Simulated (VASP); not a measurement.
# Ba2Nb2SiN2 (P6/mmm) in VASP: single point with PBE

Aim: the single point of Ba2Nb2SiN2 with PBE.

Everything below comes from runs of VASP 6.6.1. Logs are shortened: lines on timing, memory, paths and dates and some standing lists are left out, and cuts for length are marked.

**1. The cell of the first run**

It takes space group P6/mmm (No. 191, hexagonal). Conventional cell: a = 5.062 Å, b = 5.062 Å, c = 6.234 Å, α = 90.00°, β = 90.00°, γ = 120.00°. Within 3.8 Å of Ba (site symmetry -6m2) lie 3 Ba at 2.92 Å and 6 N at 2.99 Å and 2 Nb at 3.12 Å. Nb (site symmetry -6m2) has 3 Si at 2.92 Å and 3 Nb at 2.92 Å and 2 Ba at 3.12 Å and 6 N at 3.85 Å within 3.9 Å. Within 3.3 Å of Si (site symmetry 6/mmm) lie 2 N at 2.51 Å and 6 Nb at 2.92 Å. N (site symmetry 6mm) has 1 N at 1.22 Å within 1.6 Å.

The cell was generated, and may not be a known phase.

**2. Single point, PBE**

Contents of INCAR:

```
  PREC = Accurate
  ENCUT = 600
  EDIFF = 1E-6
  ISMEAR = 0
  SIGMA = 0.15
  LREAL = F
  LASPH = T
  NELM = 120
  ALGO = Normal
  ISIF = 2
  LWAVE = F
  LCHARG = F
  GGA = PE
  NBANDS = 39
  GGA_COMPAT = F
```

Contents of KPOINTS:

```
Automatic mesh
0
Gamma
  3 3 2
```

Contents of POSCAR:

```
Ba2Nb2SiN2
1.0
    5.0622325071      0.0000000000      0.0000000000
   -2.5311162535      4.3840219510      0.0000000000
    0.0000000000      0.0000000000      6.2344951200
Ba Nb Si N
2 2 1 2
Direct
    0.3333333333      0.6666666667      0.0000000000
    0.6666666667      0.3333333333      0.0000000000
    0.3333333333      0.6666666667      0.5000000000
    0.6666666667      0.3333333333      0.5000000000
    0.0000000000      0.0000000000      0.5000000000
    0.0000000000      0.0000000000      0.9018400333
    0.0000000000      0.0000000000      0.0981599667
```

Potentials or basis: VASP PAW PBE potentials, release 64 (Ba_sv, Nb_sv, Si, N).

Command:

```
> cat potpaw_PBE.64/Ba_sv/POTCAR potpaw_PBE.64/Nb_sv/POTCAR potpaw_PBE.64/Si/POTCAR potpaw_PBE.64/N/POTCAR > POTCAR
> mpirun -np 1 vasp_std > vasp.out
```

OUTCAR:

```text
PREC = Accurate
   ENCUT = 600
   EDIFF = 1E-6
   ISMEAR = 0
   LREAL = F
   LASPH = T
   NELM = 120
   ISIF = 2
   GGA = PE

 ion  position               nearest neighbor table
   1  0.333  0.667  0.000-   2 2.92   2 2.92   2 2.92   7 2.99   6 2.99   7 2.99   6 2.99   7 2.99
                             6 2.99   3 3.12   3 3.12
   2  0.667  0.333  0.000-   1 2.92   1 2.92   1 2.92   7 2.99   6 2.99   6 2.99   7 2.99   6 2.99
                             7 2.99   4 3.12   4 3.12
   3  0.333  0.667  0.500-   5 2.92   4 2.92   4 2.92   5 2.92   5 2.92   4 2.92   1 3.12   1 3.12

   4  0.667  0.333  0.500-   5 2.92   3 2.92   3 2.92   5 2.92   5 2.92   3 2.92   2 3.12   2 3.12

   5  0.000  0.000  0.500-   3 2.92   4 2.92   3 2.92   4 2.92   4 2.92   3 2.92
   6  0.000  0.000  0.902-   7 1.22   2 2.99   1 2.99   1 2.99   2 2.99   2 2.99   1 2.99
   7  0.000  0.000  0.098-   6 1.22   2 2.99   1 2.99   1 2.99   2 2.99   2 2.99   1 2.99

  LATTYP: Found a hexagonal cell.
 ALAT       =     5.0622325071
 C/A-ratio  =     1.2315702827

  Lattice vectors:

 A1 = (   5.0622325071,   0.0000000000,   0.0000000000)
 A2 = (  -2.5311162535,   4.3840219510,   0.0000000000)
 A3 = (   0.0000000000,   0.0000000000,   6.2344951200)

Analysis of symmetry for initial positions (statically):
=====================================================================
 Subroutine PRICEL returns:
 Original cell was already a primitive cell.

 Routine SETGRP: Setting up the symmetry group for a
 hexagonal supercell.

 Subroutine GETGRP returns: Found 24 space group operations
 (whereof 24 operations were pure point group operations)
 out of a pool of 24 trial point group operations.

The static configuration has the point symmetry D_6h.

Analysis of symmetry for dynamics (positions and initial velocities):
=====================================================================
 Subroutine PRICEL returns:
 Original cell was already a primitive cell.

 Routine SETGRP: Setting up the symmetry group for a
 hexagonal supercell.

 Subroutine GETGRP returns: Found 24 space group operations
 (whereof 24 operations were pure point group operations)
 out of a pool of 24 trial point group operations.

The dynamic configuration has the point symmetry D_6h.

 Subroutine INISYM returns: Found 24 space group operations
 (whereof 24 operations are pure point group operations),
 and found     1 'primitive' translations

----------------------------------------------------------------------------------------

                                     Primitive cell

  volume of cell :     138.3618

  direct lattice vectors                    reciprocal lattice vectors
     5.062232507  0.000000000  0.000000000     0.197541302  0.114050524  0.000000000
    -2.531116254  4.384021951  0.000000000     0.000000000  0.228101048  0.000000000
     0.000000000  0.000000000  6.234495120     0.000000000  0.000000000  0.160397912

  length of vectors
     5.062232507  5.062232507  6.234495120     0.228101048  0.228101048  0.160397912

  position of ions in fractional coordinates (direct lattice)
     0.333333333  0.666666667  0.000000000
     0.666666667  0.333333333  0.000000000
     0.333333333  0.666666667  0.500000000
     0.666666667  0.333333333  0.500000000
     0.000000000  0.000000000  0.500000000
     0.000000000  0.000000000  0.901840033
     0.000000000  0.000000000  0.098159967

  ion indices of the primitive-cell ions
   primitive index   ion index
                 1           1
                 2           2
                 3           3
                 4           4
                 5           5
                 6           6
                 7           7

----------------------------------------------------------------------------------------

 KPOINTS: Automatic mesh

Automatic generation of k-mesh.
 Grid dimensions read from file:
 generate k-points for:    3    3    2

 Generating k-lattice:

  Cartesian coordinates                     Fractional coordinates (reciprocal lattice)
     0.065847101  0.038016841  0.000000000     0.333333333 -0.000000000  0.000000000
     0.000000000  0.076033683  0.000000000     0.000000000  0.333333333  0.000000000
     0.000000000  0.000000000  0.080198956     0.000000000  0.000000000  0.500000000

  Length of vectors
     0.076033683  0.076033683  0.080198956

  Shift w.r.t. Gamma in fractional coordinates (k-lattice)
     0.000000000  0.000000000  0.000000000

 Subroutine IBZKPT returns following result:
 ===========================================

 Found      6 irreducible k-points:

 Following reciprocal coordinates:
            Coordinates               Weight
  0.000000  0.000000  0.000000      1.000000
  0.333333 -0.000000  0.000000      6.000000
  0.333333  0.333333  0.000000      2.000000
  0.000000  0.000000  0.500000      1.000000
  0.333333 -0.000000  0.500000      6.000000
  0.333333  0.333333  0.500000      2.000000
   k-points           NKPTS =      6   k-points in BZ     NKDIM =      6   number of bands    NBANDS=     39
   number of dos      NEDOS =    301   number of ions     NIONS =      7
   total plane-waves  NPLWV =  80000
   dimension x,y,z NGX =    40 NGY =   40 NGZ =   50
   dimension x,y,z NGXF=    80 NGYF=   80 NGZF=  100
   ions per type =               2   2   1   2
   NGX,Y,Z   is equivalent  to a cutoff of  13.14, 13.14, 13.33 a.u.
   NGXF,Y,Z  is equivalent  to a cutoff of  26.27, 26.27, 26.67 a.u.
 SYSTEM =  unknown system
   PREC   = accura    normal or accurate (medium, high low for compatibility)
   ISTART =      0    job   : 0-new  1-cont  2-samecut
   ICHARG =      2    charge: 1-file 2-atom 10-const
   ISPIN  =      1    spin polarized calculation?
   LNONCOLLINEAR =      F non collinear calculations
   LSORBIT =      F    spin-orbit coupling
   LASPH  =      T    aspherical Exc in radial PAW
   ENCUT  =  600.0 eV  44.10 Ry    6.64 a.u.  10.11 10.11 12.45*2*pi/ulx,y,z
   NELM   =    120;   NELMIN=  2; NELMDL= -5     # of ELM steps
   EDIFF  = 0.1E-05   stopping-criterion for ELM
   LREAL  =      F    real-space projection
   EDIFFG = 0.1E-04   stopping-criterion for IOM
   NSW    =      0    number of steps for IOM
   IBRION =     -1    ionic relax: 0-MD 1-quasi-New 2-CG
   NFREE  =      0    steps in history (QN), initial steepest desc. (CG)
   ISIF   =      2    stress and relaxation
   ISYM   =      2    0-nonsym 1-usesym 2-fastsym
   POTIM  = 0.5000    time-step for ionic-motion
   TEBEG  =    0.0;   TEEND  =   0.0 temperature during run
   PSTRESS=    0.0 pullay stress
   NELECT =      60.0000    total number of electrons
   NUPDOWN=      -1.0000    fix difference up-down
   EMIN   =  10.00;   EMAX   =-10.00  energy-range for DOS
   EFERMI =   0.00;   METHOD = LEGACY
   ISMEAR =     0;   SIGMA  =   0.15  broadening in eV -4-tet -1-fermi 0-gaus
   EFERMI_NEDOS =   21; number of points for ismear=-14 and -15
   IALGO  =     38    algorithm
   IMIX   =      4    mixing-type and parameters
     AMIX     =   0.40;   BMIX     =  1.00
     AMIX_MAG =   1.60;   BMIX_MAG =  1.00
  volume/ion in A,a.u.               =      19.77       133.39
  Fermi-wavevector in a.u.,A,eV,Ry     =   1.239139  2.341632 20.891262  1.535464
  Thomas-Fermi vector in A             =   2.373634
   LORBIT       =      0    0 simple, 1 ext, 2 COOP (PROOUT), +10 PAW based schemes
   GGA     = PE    functional components
   LHFCALC =     F    Hartree Fock is set to
   AEXX    =    0.0000 exact exchange contribution
   IVDW    =     0    specifies the selected vdW correction
   LEPSILON=     F    determine dielectric tensor
   LRPA    =     F    only Hartree local field effects (RPA)
 non-spin polarized calculation
 Gauss-broadening in eV      SIGMA  =   0.15
  energy-cutoff  :      600.00
  volume of cell :      138.36
 maximum number of plane-waves:      4644
   NGX = 21   NGY = 21   NGZ = 25

 number of electron      60.0000003 magnetization

 Free energy of the ion-electron system (eV)
  ---------------------------------------------------
  ext. energy  EPLUGINS =         0.00000000
  ---------------------------------------------------
  free energy    TOTEN  =       -40.72099077 eV

  energy without entropy =      -40.66114368  energy(sigma->0) =      -40.69106723

 E-fermi :   6.7071     XC(G=0): -10.7202

 val. band max:        6.4072629475   @ k =   0.0000   0.0000   0.5000
 cond. band min:       6.7352776519   @ k =   0.3333   0.3333   0.5000
 fundamental gap:      0.3280147044
 Fermi energy:         6.7070634494

 k-point     1 :       0.0000    0.0000    0.0000
  band No.  band energies     occupation
      1     -48.0865      2.00000
      2     -47.9663      2.00000
      3     -24.3133      2.00000
      4     -24.3133      2.00000
      5     -24.2339      2.00000
      6     -24.1060      2.00000
[... 31 lines left out ...]
     38       9.6765      0.00000
     39       9.6765      0.00000

 k-point     2 :       0.3333   -0.0000    0.0000
  band No.  band energies     occupation
      1     -48.0613      2.00000
      2     -47.9919      2.00000
      3     -24.3464      2.00000
      4     -24.2355      2.00000
      5     -24.2069      2.00000
      6     -24.1331      2.00000
[... 31 lines left out ...]
     38       9.3366      0.00000
     39       9.5161      0.00000

 k-point     3 :       0.3333    0.3333    0.0000
  band No.  band energies     occupation
      1     -48.0267      2.00000
      2     -48.0267      2.00000
      3     -24.3802      2.00000
      4     -24.1701      2.00000
      5     -24.1701      2.00000
      6     -24.0723      2.00000
[... 31 lines left out ...]
     38       8.6168      0.00000
     39       8.8768      0.00000

 k-point     4 :       0.0000    0.0000    0.5000
  band No.  band energies     occupation
      1     -48.0865      2.00000
      2     -47.9663      2.00000
      3     -24.3132      2.00000
      4     -24.3132      2.00000
      5     -24.2687      2.00000
      6     -24.1179      2.00000
[... 31 lines left out ...]
     38       8.5836      0.00000
     39       9.2116      0.00000

 k-point     5 :       0.3333   -0.0000    0.5000
  band No.  band energies     occupation
      1     -48.0613      2.00000
      2     -47.9919      2.00000
      3     -24.3464      2.00000
      4     -24.2355      2.00000
      5     -24.2341      2.00000
      6     -24.1479      2.00000
[... 31 lines left out ...]
     38       8.9178      0.00000
     39       9.0209      0.00000

 k-point     6 :       0.3333    0.3333    0.5000
  band No.  band energies     occupation
      1     -48.0267      2.00000
      2     -48.0267      2.00000
      3     -24.3801      2.00000
      4     -24.1899      2.00000
      5     -24.1899      2.00000
      6     -24.0722      2.00000
[... 31 lines left out ...]
     38       8.4666      0.00000
     39       9.1068      0.00000

------------------------ aborting loop because EDIFF is reached ----------------------------------------

  FORCE on cell =-STRESS in cart. coord.  units (eV):
  Direction    XX          YY          ZZ          XY          YZ          ZX
  --------------------------------------------------------------------------------------
  -------------------------------------------------------------------------------------
  Total        1.3229736      1.3229736      1.8381035      0.0000000     -0.0000000     -0.0000000
  in kB       15.3195373     15.3195373     21.2845483      0.0000000     -0.0000000     -0.0000000
  external PRESSURE =      17.3078743 kB  Pullay stress =       0.0000000 kB

 VOLUME and BASIS-vectors are now :
 -----------------------------------------------------------------------------
  energy-cutoff  :      600.00
  volume of cell :      138.36
      direct lattice vectors                 reciprocal lattice vectors
     5.062232507  0.000000000  0.000000000     0.197541302  0.114050524  0.000000000
    -2.531116254  4.384021951  0.000000000     0.000000000  0.228101048  0.000000000
     0.000000000  0.000000000  6.234495120     0.000000000  0.000000000  0.160397912

 POSITION                                       TOTAL-FORCE (eV/Angst)
 -----------------------------------------------------------------------------------
     -0.00000      2.92268      0.00000         0.000000     -0.000000      0.000000
      2.53112      1.46134      0.00000        -0.000000     -0.000000      0.000000
     -0.00000      2.92268      3.11725         0.000000      0.000000      0.000000
      2.53112      1.46134      3.11725        -0.000000      0.000000     -0.000000
      0.00000      0.00000      3.11725         0.000000      0.000000      0.000000
      0.00000      0.00000      5.62252         0.000000      0.000000     -0.189603
      0.00000      0.00000      0.61198        -0.000000      0.000000      0.189603
 -----------------------------------------------------------------------------------
    total drift:                                0.000000     -0.000000      0.000000

  FREE ENERGIE OF THE ION-ELECTRON SYSTEM (eV)
  ---------------------------------------------------
  free  energy   TOTEN  =       -40.7209907739 eV

  energy  without entropy=      -40.6611436828  energy(sigma->0) =      -40.69106723
```

Run time: 55 s. Hardware: 1 thread of Intel Xeon (Emerald Rapids), shared host; peak memory 0.29 GiB.

What came out:

```
Free energy            : -40.7210 eV
Pressure               : 1.7 GPa
Largest force          : 0.190 eV/Å
Band gap on the k mesh : zero (bands 30 and 31 overlap by 0.50 eV)
```

Forces in eV/Å, atoms in the order of the input:
```
Ba   0.000  0.000  0.000
Ba   0.000  0.000  0.000
Nb   0.000  0.000  0.000
Nb   0.000  0.000  0.000
Si   0.000  0.000  0.000
N    0.000  0.000 -0.190
N    0.000  0.000  0.190
```

Caveat: the k points lie up to 0.50 Å⁻¹ apart; the standard files for N, O and F lose accuracy on very short bonds; spin-orbit coupling is left out, which moves the levels of the heavy elements.

The gap in the log of VASP goes by the Fermi energy; the results here count the filled bands.